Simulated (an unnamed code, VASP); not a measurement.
## La3Y2F: VASP beside the unnamed code

```xyz
6
Lattice="6.6128 0.0000 0.0000 -3.3064 5.7268 0.0000 0.0000 0.0000 3.8812" Properties=species:S:1:pos:R:3 pbc="T T T"
La   -1.6532    2.8634    0.0000
La    1.6532    2.8634    0.0000
La    3.3064    0.0000    0.0000
Y     3.3064    1.9089    1.9406
Y     0.0000    3.8179    1.9406
F     0.0000    0.0000    1.9406
```

Change from the starting cell: species swapped into the HoB2Rh3 type (P6/mmm, No. 191).

Alike in both runs: task single point; functional PBE; k mesh 3 × 3 × 4; occupations gaussian, width 0.1 eV; no spin polarisation.

```csv
,VASP,unnamed code
version,VASP 6.6.1,unnamed code
potentials or method,"VASP PAW PBE potentials, release 64 (La, Y_sv, F)","scalar-relativistic, plane waves, PAW"
plane-wave cutoff (eV),520,420
valence electrons in the cell,62,62
```

```tsv
	VASP	unnamed code	unnamed code less VASP
gap on the k mesh at the Fermi level (eV)	none	none	-
pressure (GPa)	22.2	22.1	-0.05
traceless stress, the component that is largest in VASP (GPa)	10.69	10.84	+0.156
```

A gap of «none» marks a metal or a gap that the smearing closes.

The k mesh is coarse, so the values compare programs but aren't converged. Neither program's run includes spin-orbit coupling.

Time and hardware:

- unnamed code: 3.1 s of wall time on 1 thread of an Intel Xeon 6975P-C (Granite Rapids), started by `dft run input.yaml --threads 1 --pin off --max-ram 2560MiB --backend cpu --events-out ev --progress --plain --runs-dir out`.

Each time is that of a single run on a host shared with other jobs, which can slow it. A run may also have computed things that aren't shown. The unnamed code was a development build. These times show the scale of the cost.
